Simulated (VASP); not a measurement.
Set up this calculation in VASP 6.6.1, as the native input.

| Quantity | Value |
| --- | --- |
| Task | single point |
| Functional | PBEsol |
| Dispersion | D3(BJ) |
| Potentials or basis | VASP PAW PBE potentials, release 64 (Na_pv, Cl) |
| Cutoff | 500 eV |
| k mesh | 12 × 12 × 12 |
| Occupations | gaussian, width 0.02 eV |
| Spin | no spin polarisation |
| Dipole correction | no |
| Further INCAR settings | ALGO = Normal; EDIFF = 1e-06; NBANDS = 14 |

The structure of NaCl lies in POSCAR:

```
NaCl
1.0
    0.0000000000      2.2893434014      2.2893434014
    2.2893434014      0.0000000000      2.2893434014
    2.2893434014      2.2893434014      0.0000000000
Na Cl
1 1
Direct
    0.0000000000      0.0000000000      0.0000000000
    0.5000000000      0.5000000000      0.5000000000
```

The input as run:

INCAR

```
SYSTEM = NaCl
PREC = Accurate ; ENCUT = 500
EDIFF = 1E-6 ; ISMEAR = 0
SIGMA = 0.02 ; LREAL = .False.
LASPH = .True. ; NELM = 120
ALGO = Normal ; ISIF = 2
LWAVE = .False. ; LCHARG = .True.
GGA = PS ; IVDW = 12
LELF = .True. ; LVHAR = .True.
NBANDS = 14 ; GGA_COMPAT = .False.
```

KPOINTS

```
regular mesh
0
Gamma
  12 12 12
  0 0 0
```

Potentials or basis: VASP PAW PBE potentials, release 64 (Na_pv, Cl).

Launch:

```bash
$ cat potpaw_PBE.64/Na_pv/POTCAR potpaw_PBE.64/Cl/POTCAR > POTCAR
$ mpirun -np 1 vasp_std > vasp.out
```

It gave:

```json
{"Pressure": "61.1 GPa", "Band gap on the k mesh": "6.11 eV (least direct gap 7.64 eV)", "Dispersion energy per atom": "-0.364 eV"}
```

Caveat: the cell stands under pressure; the PAW data sets were made with another functional, which shifts forces and pressure a little.

It took 14 s on 1 thread of Intel Xeon 8481C, on a shared host, peak memory 0.15 GiB.
